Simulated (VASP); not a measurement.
# Zn2SnN2 (P-6m2) in VASP: notebook

Zn2SnN2 is run at these levels: PBE; tasks: single point.

Everything below comes from runs of VASP 6.6.1. Logs are shortened: lines on timing, memory, paths and dates and some standing lists are left out, and cuts for length are marked.

## Step 1: The cell of the first run

The structure is hexagonal, space group P-6m2 (No. 187). The conventional cell has a = 3.262 Å, b = 3.262 Å, c = 7.962 Å, α = 90.00°, β = 90.00°, γ = 120.00°. Zn (site symmetry 3m) has 3 N at 2.13 Å within 2.8 Å. Within 3.9 Å of Sn (site symmetry -6m2) lie 6 Zn at 2.99 Å and 6 Sn at 3.26 Å and 6 N at 3.82 Å. N (site symmetry 3m) has 1 N at 1.31 Å within 1.7 Å.

The cell was generated, and may not be a known phase.

## Step 2: Single point, PBE

INCAR

```
SYSTEM = Zn2SnN2
PREC = Accurate
ENCUT = 1330
EDIFF = 1E-6
ISMEAR = 0
SIGMA = 0.1
LREAL = .FALSE.
LASPH = .TRUE.
NELM = 120
ALGO = Normal
ISIF = 2
LWAVE = .FALSE.
LCHARG = .FALSE.
GGA = PE
NBANDS = 32
GGA_COMPAT = .FALSE.
```

KPOINTS

```
Automatic mesh
0
G
  12 12 6
  0 0 0
```

POSCAR

```
Zn2SnN2
1.0
    3.2621305295      0.0000000000      0.0000000000
   -1.6310652647      2.8250879090      0.0000000000
    0.0000000000      0.0000000000      7.9624135162
Zn Sn N
2 1 2
Direct
    0.6666666667      0.3333333333      0.2923442859
    0.6666666667      0.3333333333      0.7076557141
    0.0000000000      0.0000000000      0.0000000000
    0.3333333333      0.6666666667      0.5820062944
    0.3333333333      0.6666666667      0.4179937056
```

Potentials or basis: VASP PAW PBE potentials, release 64 (Zn, Sn_d, N_h).

Command:

```console
$ cat potpaw_PBE.64/Zn/POTCAR potpaw_PBE.64/Sn_d/POTCAR potpaw_PBE.64/N_h/POTCAR > POTCAR
$ mpirun -np 1 vasp_std > vasp.out
```

OUTCAR:

```text
SYSTEM = Zn2SnN2
   PREC = Accurate
   ENCUT = 1330
   EDIFF = 1E-6
   ISMEAR = 0
   LREAL = .FALSE.
   LASPH = .TRUE.
   NELM = 120
   ISIF = 2
   GGA = PE

 ion  position               nearest neighbor table
   1  0.667  0.333  0.292-   5 2.13   5 2.13   5 2.13   3 2.99   3 2.99   3 2.99
   2  0.667  0.333  0.708-   4 2.13   4 2.13   4 2.13   3 2.99   3 2.99   3 2.99
   3  0.000  0.000  0.000-   1 2.99   2 2.99   1 2.99   2 2.99   1 2.99   2 2.99
   4  0.333  0.667  0.582-   5 1.31   2 2.13   2 2.13   2 2.13
   5  0.333  0.667  0.418-   4 1.31   1 2.13   1 2.13   1 2.13

  LATTYP: Found a hexagonal cell.
 ALAT       =     3.2621305295
 C/A-ratio  =     2.4408629404

  Lattice vectors:

 A1 = (   3.2621305295,   0.0000000000,   0.0000000000)
 A2 = (  -1.6310652647,   2.8250879090,   0.0000000000)
 A3 = (   0.0000000000,   0.0000000000,   7.9624135162)

Analysis of symmetry for initial positions (statically):
=====================================================================
 Subroutine PRICEL returns:
 Original cell was already a primitive cell.

 Routine SETGRP: Setting up the symmetry group for a
 hexagonal supercell.

 Subroutine GETGRP returns: Found 12 space group operations
 (whereof 12 operations were pure point group operations)
 out of a pool of 24 trial point group operations.

The static configuration has the point symmetry D_3h.

Analysis of symmetry for dynamics (positions and initial velocities):
=====================================================================
 Subroutine PRICEL returns:
 Original cell was already a primitive cell.

 Routine SETGRP: Setting up the symmetry group for a
 hexagonal supercell.

 Subroutine GETGRP returns: Found 12 space group operations
 (whereof 12 operations were pure point group operations)
 out of a pool of 24 trial point group operations.

The dynamic configuration has the point symmetry D_3h.

 Subroutine INISYM returns: Found 12 space group operations
 (whereof 12 operations are pure point group operations),
 and found     1 'primitive' translations

----------------------------------------------------------------------------------------

                                     Primitive cell

  volume of cell :      73.3801

  direct lattice vectors                    reciprocal lattice vectors
     3.262130529  0.000000000  0.000000000     0.306548126  0.176985643  0.000000000
    -1.631065265  2.825087909  0.000000000     0.000000000  0.353971286  0.000000000
     0.000000000  0.000000000  7.962413516     0.000000000  0.000000000  0.125590061

  length of vectors
     3.262130529  3.262130529  7.962413516     0.353971286  0.353971286  0.125590061

  position of ions in fractional coordinates (direct lattice)
     0.666666667  0.333333333  0.292344286
     0.666666667  0.333333333  0.707655714
     0.000000000  0.000000000  0.000000000
     0.333333333  0.666666667  0.582006294
     0.333333333  0.666666667  0.417993706

  ion indices of the primitive-cell ions
   primitive index   ion index
                 1           1
                 2           2
                 3           3
                 4           4
                 5           5

----------------------------------------------------------------------------------------

 KPOINTS: Automatic mesh

Automatic generation of k-mesh.
 Grid dimensions read from file:
 generate k-points for:   12   12    6

 Generating k-lattice:

  Cartesian coordinates                     Fractional coordinates (reciprocal lattice)
     0.025545677  0.014748804  0.000000000     0.083333333  0.000000000  0.000000000
     0.000000000  0.029497607  0.000000000     0.000000000  0.083333333  0.000000000
     0.000000000  0.000000000  0.020931677     0.000000000  0.000000000  0.166666667

  Length of vectors
     0.029497607  0.029497607  0.020931677

  Shift w.r.t. Gamma in fractional coordinates (k-lattice)
     0.000000000  0.000000000  0.000000000

 Subroutine IBZKPT returns following result:
 ===========================================

 Found     76 irreducible k-points:

 Following reciprocal coordinates:
            Coordinates               Weight
  0.000000  0.000000  0.000000      1.000000
  0.083333  0.000000  0.000000      6.000000
  0.166667  0.000000  0.000000      6.000000
  0.250000  0.000000  0.000000      6.000000
  0.333333  0.000000  0.000000      6.000000
  0.416667 -0.000000  0.000000      6.000000
[... 16 lines left out ...]
  0.250000  0.000000  0.166667     12.000000
  0.333333  0.000000  0.166667     12.000000
 [... further k-points ...]
   k-points           NKPTS =     76   k-points in BZ     NKDIM =     76   number of bands    NBANDS=     32
   number of dos      NEDOS =    301   number of ions     NIONS =      5
   total plane-waves  NPLWV = 153600
   dimension x,y,z NGX =    40 NGY =   40 NGZ =   96
   dimension x,y,z NGXF=    80 NGYF=   80 NGZF=  192
   ions per type =               2   1   2
   NGX,Y,Z   is equivalent  to a cutoff of  20.38, 20.38, 20.04 a.u.
   NGXF,Y,Z  is equivalent  to a cutoff of  40.77, 40.77, 40.09 a.u.
 SYSTEM =  Zn2SnN2
   PREC   = accura    normal or accurate (medium, high low for compatibility)
   ISTART =      0    job   : 0-new  1-cont  2-samecut
   ICHARG =      2    charge: 1-file 2-atom 10-const
   ISPIN  =      1    spin polarized calculation?
   LNONCOLLINEAR =      F non collinear calculations
   LSORBIT =      F    spin-orbit coupling
   LASPH  =      T    aspherical Exc in radial PAW
   ENCUT  = 1330.0 eV  97.75 Ry    9.89 a.u.   9.70  9.70 23.68*2*pi/ulx,y,z
   NELM   =    120;   NELMIN=  2; NELMDL= -5     # of ELM steps
   EDIFF  = 0.1E-05   stopping-criterion for ELM
   LREAL  =      F    real-space projection
   EDIFFG = 0.1E-04   stopping-criterion for IOM
   NSW    =      0    number of steps for IOM
   IBRION =     -1    ionic relax: 0-MD 1-quasi-New 2-CG
   NFREE  =      0    steps in history (QN), initial steepest desc. (CG)
   ISIF   =      2    stress and relaxation
   ISYM   =      2    0-nonsym 1-usesym 2-fastsym
   POTIM  = 0.5000    time-step for ionic-motion
   TEBEG  =    0.0;   TEEND  =   0.0 temperature during run
   PSTRESS=    0.0 pullay stress
   NELECT =      48.0000    total number of electrons
   NUPDOWN=      -1.0000    fix difference up-down
   EMIN   =  10.00;   EMAX   =-10.00  energy-range for DOS
   EFERMI =   0.00;   METHOD = LEGACY
   ISMEAR =     0;   SIGMA  =   0.10  broadening in eV -4-tet -1-fermi 0-gaus
   EFERMI_NEDOS =   21; number of points for ismear=-14 and -15
   IALGO  =     38    algorithm
   IMIX   =      4    mixing-type and parameters
     AMIX     =   0.40;   BMIX     =  1.00
     AMIX_MAG =   1.60;   BMIX_MAG =  1.00
  volume/ion in A,a.u.               =      14.68        99.04
  Fermi-wavevector in a.u.,A,eV,Ry     =   1.421115  2.685518 27.477890  2.019568
  Thomas-Fermi vector in A             =   2.541959
   LORBIT       =      0    0 simple, 1 ext, 2 COOP (PROOUT), +10 PAW based schemes
   GGA     = PE    functional components
   LHFCALC =     F    Hartree Fock is set to
   AEXX    =    0.0000 exact exchange contribution
   IVDW    =     0    specifies the selected vdW correction
   LEPSILON=     F    determine dielectric tensor
   LRPA    =     F    only Hartree local field effects (RPA)
 non-spin polarized calculation
 Gauss-broadening in eV      SIGMA  =   0.10
  energy-cutoff  :     1330.00
  volume of cell :       73.38
 maximum number of plane-waves:      8111
 NGX is ok and might be reduce to    40
   NGX = 19   NGY = 19   NGZ = 47

 number of electron      48.0000001 magnetization

 Free energy of the ion-electron system (eV)
  ---------------------------------------------------
  ext. energy  EPLUGINS =         0.00000000
  ---------------------------------------------------
  free energy    TOTEN  =       -21.17232435 eV

  energy without entropy =      -21.15620186  energy(sigma->0) =      -21.16426311

 E-fermi :   5.6300     XC(G=0): -11.0091

 val. band max:        5.6284447287   @ k =   0.2500   0.0833   0.1667
 cond. band min:       5.6402172594   @ k =   0.2500   0.1667   0.3333
 fundamental gap:      0.0117725307
 Fermi energy:         5.6299920410

 k-point     1 :       0.0000    0.0000    0.0000
  band No.  band energies     occupation
      1     -15.8832      2.00000
      2     -15.8832      2.00000
      3     -15.8501      2.00000
      4     -15.7262      2.00000
      5     -15.7262      2.00000
      6     -15.2826      2.00000
[... 24 lines left out ...]
     31      15.4646      0.00000
     32      15.4646      0.00000

 k-point     2 :       0.0833    0.0000    0.0000
  band No.  band energies     occupation
      1     -15.8861      2.00000
      2     -15.8706      2.00000
      3     -15.8414      2.00000
      4     -15.7334      2.00000
      5     -15.7278      2.00000
      6     -15.2558      2.00000
[... 24 lines left out ...]
     31      14.9485      0.00000
     32      15.4533      0.00000

 k-point     3 :       0.1667    0.0000    0.0000
  band No.  band energies     occupation
      1     -15.8971      2.00000
      2     -15.8361      2.00000
      3     -15.8150      2.00000
      4     -15.7531      2.00000
      5     -15.7323      2.00000
      6     -15.1815      2.00000
[... 24 lines left out ...]
     31      13.6810      0.00000
     32      14.9450      0.00000

 k-point     4 :       0.2500    0.0000    0.0000
  band No.  band energies     occupation
      1     -15.9139      2.00000
      2     -15.7885      2.00000
      3     -15.7798      2.00000
      4     -15.7776      2.00000
      5     -15.7384      2.00000
      6     -15.0771      2.00000
[... 654 lines left out ...]
     31      13.9379      0.00000
     32      14.8431      0.00000

 k-point    23 :       0.2500    0.0000    0.1667
  band No.  band energies     occupation
      1     -15.9139      2.00000
      2     -15.7885      2.00000
      3     -15.7799      2.00000
      4     -15.7775      2.00000
      5     -15.7384      2.00000
      6     -15.0770      2.00000
[... 24 lines left out ...]
     31      13.3117      0.00000
     32      14.1394      0.00000

 k-point    24 :       0.3333    0.0000    0.1667
  band No.  band energies     occupation
      1     -15.9313      2.00000
      2     -15.8062      2.00000
      3     -15.7444      2.00000
      4     -15.7404      2.00000
      5     -15.7402      2.00000
      6     -14.9691      2.00000
[... 24 lines left out ...]
     31      13.2851      0.00000
     32      14.1333      0.00000

 [... further k-points ...]

------------------------ aborting loop because EDIFF is reached ----------------------------------------

  FORCE on cell =-STRESS in cart. coord.  units (eV):
  Direction    XX          YY          ZZ          XY          YZ          ZX
  --------------------------------------------------------------------------------------
  -------------------------------------------------------------------------------------
  Total        0.1199249      0.1199249      0.0624779      0.0000000     -0.0000000      0.0000000
  in kB        2.6184354      2.6184354      1.3641412      0.0000000     -0.0000000      0.0000000
  external PRESSURE =       2.2003373 kB  Pullay stress =       0.0000000 kB

 VOLUME and BASIS-vectors are now :
 -----------------------------------------------------------------------------
  energy-cutoff  :     1330.00
  volume of cell :       73.38
      direct lattice vectors                 reciprocal lattice vectors
     3.262130529  0.000000000  0.000000000     0.306548126  0.176985643  0.000000000
    -1.631065265  2.825087909  0.000000000     0.000000000  0.353971286  0.000000000
     0.000000000  0.000000000  7.962413516     0.000000000  0.000000000  0.125590061

 POSITION                                       TOTAL-FORCE (eV/Angst)
 -----------------------------------------------------------------------------------
      1.63107      0.94170      2.32777         0.000000     -0.000000     -0.033662
      1.63107      0.94170      5.63465         0.000000     -0.000000      0.033662
      0.00000      0.00000      0.00000         0.000000      0.000000     -0.000000
     -0.00000      1.88339      4.63417        -0.000000      0.000000     -0.041906
     -0.00000      1.88339      3.32824         0.000000      0.000000      0.041906
 -----------------------------------------------------------------------------------
    total drift:                                0.000000     -0.000000      0.000000

  FREE ENERGIE OF THE ION-ELECTRON SYSTEM (eV)
  ---------------------------------------------------
  free  energy   TOTEN  =       -21.1723243519 eV

  energy  without entropy=      -21.1562018638  energy(sigma->0) =      -21.16426311
```

Run time: 7 min. Hardware: 1 thread of Intel Xeon Platinum 8559C (Emerald Rapids), shared host; peak memory 0.88 GiB.

Results:

```
Free energy            : -21.1723 eV
Pressure               : 0.2 GPa
Largest force          : 0.042 eV/Å
Band gap on the k mesh : zero (bands 24 and 25 overlap by 3.02 eV)
```

Forces in eV/Å, atoms in the order of the input:
```
Zn   0.000  0.000 -0.034
Zn   0.000  0.000  0.034
Sn   0.000  0.000  0.000
N    0.000  0.000 -0.042
N    0.000  0.000  0.042
```

Stress tensor (GPa, compression positive):
```
0.26 0.00 0.00
0.00 0.26 0.00
0.00 0.00 0.14
```

Caveat: spin-orbit coupling is left out, which moves the levels of the heavy elements.

## Step 3: Single point, PBE

INCAR

```
SYSTEM = Zn2SnN2
  PREC = Accurate
  ENCUT = 1330
  EDIFF = 1E-6
  ISMEAR = 0
  SIGMA = 0.1
  LREAL = .FALSE.
  LASPH = .TRUE.
  NELM = 120
  ALGO = Normal
  ISIF = 2
  LWAVE = .FALSE.
  LCHARG = .FALSE.
  GGA = PE
  NBANDS = 32
  GGA_COMPAT = .FALSE.
```

KPOINTS

```
regular mesh
0
G
  6 6 4
  0 0 0
```

POSCAR

```
Zn2SnN2
1.0
    3.2450626569      0.0000000000      0.0000000000
   -1.6225313284      2.8103066977      0.0000000000
    0.0000000000      0.0000000000      8.0510586263
Zn Sn N
2 1 2
Direct
    0.6666666667      0.3333333333      0.2951307632
    0.6666666667      0.3333333333      0.7048692368
    0.0000000000      0.0000000000      0.0000000000
    0.3333333333      0.6666666667      0.5811870799
    0.3333333333      0.6666666667      0.4188129201
```

Potentials or basis: VASP PAW PBE potentials, release 64 (Zn, Sn_d, N_h).

Command:

```console
$ cat potpaw_PBE.64/Zn/POTCAR potpaw_PBE.64/Sn_d/POTCAR potpaw_PBE.64/N_h/POTCAR > POTCAR
$ mpirun -np 1 vasp_std > vasp.out
```

OUTCAR:

```text
SYSTEM = Zn2SnN2
   PREC = Accurate
   ENCUT = 1330
   EDIFF = 1E-6
   ISMEAR = 0
   LREAL = .FALSE.
   LASPH = .TRUE.
   NELM = 120
   ISIF = 2
   GGA = PE

 ion  position               nearest neighbor table
   1  0.667  0.333  0.295-   5 2.12   5 2.12   5 2.12   3 3.03   3 3.03   3 3.03
   2  0.667  0.333  0.705-   4 2.12   4 2.12   4 2.12   3 3.03   3 3.03   3 3.03
   3  0.000  0.000  0.000-   1 3.03   2 3.03   1 3.03   2 3.03   1 3.03   2 3.03
   4  0.333  0.667  0.581-   5 1.31   2 2.12   2 2.12   2 2.12
   5  0.333  0.667  0.419-   4 1.31   1 2.12   1 2.12   1 2.12

  LATTYP: Found a hexagonal cell.
 ALAT       =     3.2450626569
 C/A-ratio  =     2.4810179271

  Lattice vectors:

 A1 = (   3.2450626569,   0.0000000000,   0.0000000000)
 A2 = (  -1.6225313284,   2.8103066977,   0.0000000000)
 A3 = (   0.0000000000,   0.0000000000,   8.0510586263)

Analysis of symmetry for initial positions (statically):
=====================================================================
 Subroutine PRICEL returns:
 Original cell was already a primitive cell.

 Routine SETGRP: Setting up the symmetry group for a
 hexagonal supercell.
[... 171 lines left out ...]

 val. band max:        5.6975427597   @ k =   0.5000   0.0000   0.5000
 cond. band min:       5.7338938643   @ k =   0.5000   0.0000   0.2500
 fundamental gap:      0.0363511046
 Fermi energy:         5.7042961668

 k-point     1 :       0.0000    0.0000    0.0000
  band No.  band energies     occupation
      1     -16.0404      2.00000
      2     -16.0404      2.00000
      3     -15.9777      2.00000
      4     -15.8520      2.00000
      5     -15.8520      2.00000
      6     -15.2266      2.00000
[... 724 lines left out ...]
     31      12.2962      0.00000
     32      12.6192      0.00000

------------------------ aborting loop because EDIFF is reached ----------------------------------------

  FORCE on cell =-STRESS in cart. coord.  units (eV):
  Direction    XX          YY          ZZ          XY          YZ          ZX
  --------------------------------------------------------------------------------------
  -------------------------------------------------------------------------------------
  Total        0.1890982      0.1890982      0.1756237      0.0000000     -0.0000000      0.0000000
  in kB        4.1263697      4.1263697      3.8323399      0.0000000     -0.0000000      0.0000000
  external PRESSURE =       4.0283598 kB  Pullay stress =       0.0000000 kB

 VOLUME and BASIS-vectors are now :
 -----------------------------------------------------------------------------
  energy-cutoff  :     1330.00
  volume of cell :       73.42
      direct lattice vectors                 reciprocal lattice vectors
     3.245062657  0.000000000  0.000000000     0.308160460  0.177916524  0.000000000
    -1.622531328  2.810306698  0.000000000     0.000000000  0.355833049  0.000000000
     0.000000000  0.000000000  8.051058626     0.000000000  0.000000000  0.124207268

 POSITION                                       TOTAL-FORCE (eV/Angst)
 -----------------------------------------------------------------------------------
      1.62253      0.93677      2.37612        -0.000000     -0.000000     -0.033521
      1.62253      0.93677      5.67494        -0.000000     -0.000000      0.033521
      0.00000      0.00000      0.00000        -0.000000      0.000000      0.000000
     -0.00000      1.87354      4.67917         0.000000      0.000000     -0.007579
     -0.00000      1.87354      3.37189         0.000000     -0.000000      0.007579
 -----------------------------------------------------------------------------------
    total drift:                                0.000000     -0.000000      0.000000

  FREE ENERGIE OF THE ION-ELECTRON SYSTEM (eV)
  ---------------------------------------------------
  free  energy   TOTEN  =       -21.2021177997 eV

  energy  without entropy=      -21.1937624725  energy(sigma->0) =      -21.19794014
```

Wall time 2.2 min (1 thread of AMD EPYC 9R45 (Zen 5), shared host); peak memory 0.47 GiB.

What came out:

```
Free energy            : -21.2021 eV
Pressure               : 0.4 GPa
Largest force          : 0.034 eV/Å
Band gap on the k mesh : zero (bands 24 and 25 overlap by 3.18 eV)
```

Forces on the atoms (eV/Å):
```
Zn   0.000  0.000 -0.034
Zn   0.000  0.000  0.034
Sn   0.000  0.000  0.000
N    0.000  0.000 -0.008
N    0.000  0.000  0.008
```

Levels at points of the mesh, in eV from the Fermi level:
```csv
k point,band 20,band 21,band 22,band 23,band 24,band 25,band 26,band 27,band 28,band 29
"(0.00, 0.00, 0.00)",-4.91,-4.26,-4.26,1.15,1.15,1.28,3.56,4.95,7.30,7.30
"(0.50, 0.00, 0.00)",-5.39,-4.91,-4.05,-3.89,0.07,0.44,0.99,3.00,3.54,4.52
"(0.00, 0.00, 0.50)",-4.26,-4.26,-3.68,0.25,1.14,1.14,2.72,7.36,7.36,8.08
"(0.50, 0.00, 0.50)",-5.84,-4.90,-4.40,-2.78,-1.04,-0.01,1.43,3.77,4.11,5.29
```

Caveat: the k points lie up to 0.37 Å⁻¹ apart, too coarse for converged energies and pressures of a metal; spin-orbit coupling is left out, which moves the levels of the heavy elements.

The gap in the log of VASP goes by the Fermi energy; the results here count the filled bands.